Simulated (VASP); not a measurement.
# Al3InSb4 in VASP: further runs, part 2 of 2

VASP 6.6.1. Earlier steps stand in the parts before.

### 3 Single point, PBE

INCAR reads:

```
SYSTEM = Al3InSb4
PREC = Accurate
ENCUT = 520
EDIFF = 1E-7
ISMEAR = 0
SIGMA = 0.1
LREAL = .FALSE.
LASPH = .TRUE.
NELM = 100
ALGO = Normal
ISIF = 2
LWAVE = .FALSE.
LCHARG = .TRUE.
GGA = PE
LELF = .TRUE.
LVHAR = .TRUE.
NBANDS = 31
```

KPOINTS reads:

```
Automatic mesh
0
G
  4 4 4
  0 0 0
```

POSCAR reads:

```
Al3InSb4
1.0
    6.3230980985      0.0015683576     -0.0020171183
    0.0015936974      6.3208679722      0.0012703055
   -3.1643025886     -3.1599936250      6.3160705365
Al In Sb
3 1 4
Direct
    0.4999876794      0.5000950299      0.0000777793
    0.7501058735      0.2499364969      0.5000760238
    0.2502277640      0.7499041039      0.5000261308
   -0.0000789628     -0.0000896151      0.0000017480
    0.8684658085      0.8684501156      0.2589362801
    0.3904005620      0.3903418135      0.2587902713
    0.6094213766      0.1317065189      0.7410758311
    0.1314698987      0.6096555364      0.7410159354
```

Potentials or basis: VASP PAW PBE potentials, release 64 (Al, In_d, Sb).

On the command line:

```bash
> cat potpaw_PBE.64/Al/POTCAR potpaw_PBE.64/In_d/POTCAR potpaw_PBE.64/Sb/POTCAR > POTCAR
> mpirun -np 1 vasp_std > vasp.out
```

OUTCAR:

```text
SYSTEM = Al3InSb4
   PREC = Accurate
   ENCUT = 520
   EDIFF = 1E-7
   ISMEAR = 0
   LREAL = .FALSE.
   LASPH = .TRUE.
   NELM = 100
   ISIF = 2
   GGA = PE

 ion  position               nearest neighbor table
   1  0.500  0.500  0.000-   8 2.69   5 2.69   6 2.69   7 2.69
   2  0.750  0.250  0.500-   6 2.71   5 2.71   7 2.71   8 2.71
   3  0.250  0.750  0.500-   5 2.71   6 2.71   7 2.71   8 2.71
   4  1.000  1.000  0.000-   7 2.85   8 2.85   5 2.85   6 2.85
   5  0.868  0.868  0.259-   1 2.69   3 2.71   2 2.71   4 2.85
   6  0.390  0.390  0.259-   1 2.69   2 2.71   3 2.71   4 2.85
   7  0.609  0.132  0.741-   1 2.69   3 2.71   2 2.71   4 2.85
   8  0.131  0.610  0.741-   1 2.69   3 2.71   2 2.71   4 2.85

  LATTYP: Found a triclinic cell.
[... 1031 lines left out ...]
  in kB        1.0364104      1.1682061      1.0018750     -0.1499253     -0.1165787      0.1777084
  external PRESSURE =       1.0688305 kB  Pullay stress =       0.0000000 kB

 VOLUME and BASIS-vectors are now :
 -----------------------------------------------------------------------------
  energy-cutoff  :      520.00
  volume of cell :      252.42
      direct lattice vectors                 reciprocal lattice vectors
     6.323098099  0.001568358 -0.002017118     0.158175607 -0.000055801  0.079216840
     0.001593697  6.320867972  0.001270305    -0.000013992  0.158190220  0.079137149
    -3.164302589 -3.159993625  6.316070536     0.000050518 -0.000031833  0.158335670

 POSITION                                       TOTAL-FORCE (eV/Angst)
 -----------------------------------------------------------------------------------
      3.16202      3.16157      0.00012        -0.000096     -0.000312     -0.001084
      3.16100      0.00075      3.15732        -0.000391      0.001968     -0.000946
      0.00118      3.16036      3.15865        -0.002464      0.001943     -0.001349
      6.32419      6.32186     -0.00074        -0.000403      0.001834      0.000246
      4.67343      4.67248      1.63481         0.010099      0.008111     -0.013537
      1.65027      1.65014      1.63425        -0.008778     -0.009310     -0.011866
      1.50865     -1.50834      4.67963         0.010647     -0.010672      0.014061
     -1.51253      1.51215      4.68082        -0.008614      0.006438      0.014475
 -----------------------------------------------------------------------------------
    total drift:                                0.000037     -0.000012      0.000050

  FREE ENERGIE OF THE ION-ELECTRON SYSTEM (eV)
  ---------------------------------------------------
  free  energy   TOTEN  =       -31.5562108460 eV

  energy  without entropy=      -31.5562108457  energy(sigma->0) =      -31.55621085
```

OSZICAR:

```text
N       E                     dE             d eps       ncg     rms          rms(c)
DAV:   1     0.243962296455E+03    0.24396E+03   -0.15071E+04  2232   0.112E+03
DAV:   2    -0.773062162979E+01   -0.25169E+03   -0.24086E+03  2516   0.247E+02
DAV:   3    -0.311133620021E+02   -0.23383E+02   -0.22936E+02  2798   0.826E+01
DAV:   4    -0.318773942317E+02   -0.76403E+00   -0.76285E+00  2804   0.171E+01
DAV:   5    -0.319114493531E+02   -0.34055E-01   -0.34053E-01  3304   0.359E+00    0.685E+00
DAV:   6    -0.316154530324E+02    0.29600E+00   -0.43009E-01  3145   0.537E+00    0.429E+00
DAV:   7    -0.315531106762E+02    0.62342E-01   -0.35680E-01  2847   0.297E+00    0.844E-01
DAV:   8    -0.315535480947E+02   -0.43742E-03   -0.34988E-02  2876   0.143E+00    0.600E-01
DAV:   9    -0.315559574600E+02   -0.24094E-02   -0.54228E-03  2777   0.427E-01    0.878E-02
DAV:  10    -0.315560468357E+02   -0.89376E-04   -0.28650E-04  3211   0.152E-01    0.804E-02
DAV:  11    -0.315561829473E+02   -0.13611E-03   -0.15126E-04  2610   0.579E-02    0.263E-02
DAV:  12    -0.315562074049E+02   -0.24458E-04   -0.23792E-05  2752   0.259E-02    0.188E-02
DAV:  13    -0.315562107327E+02   -0.33278E-05   -0.83078E-06  2673   0.143E-02    0.636E-03
DAV:  14    -0.315562104622E+02    0.27053E-06   -0.23515E-07  2814   0.260E-03    0.425E-03
DAV:  15    -0.315562107583E+02   -0.29613E-06   -0.82808E-08  2081   0.161E-03    0.681E-04
DAV:  16    -0.315562108460E+02   -0.87730E-07   -0.18945E-08  1627   0.139E-03
   1 F= -.31556211E+02 E0= -.31556211E+02  d E =-.340122E-09
```

Wall time 3.3 min (1 thread of Intel Xeon 6975P-C (Granite Rapids), shared host); peak memory 0.51 GiB.

Results:

```
Free energy            : -31.5562 eV
Pressure               : 0.1 GPa
Largest force          : 0.021 eV/Å
Band gap on the k mesh : 0.79 eV
```

Forces on the atoms (eV/Å):
```
Al   0.000  0.000 -0.001
Al   0.000  0.002 -0.001
Al  -0.002  0.002 -0.001
In   0.000  0.002  0.000
Sb   0.010  0.008 -0.014
Sb  -0.009 -0.009 -0.012
Sb   0.011 -0.011  0.014
Sb  -0.009  0.006  0.014
```

Caveat: semilocal functionals underestimate gaps, and a narrow one can read as zero; spin-orbit coupling is left out, which moves the levels of the heavy elements.
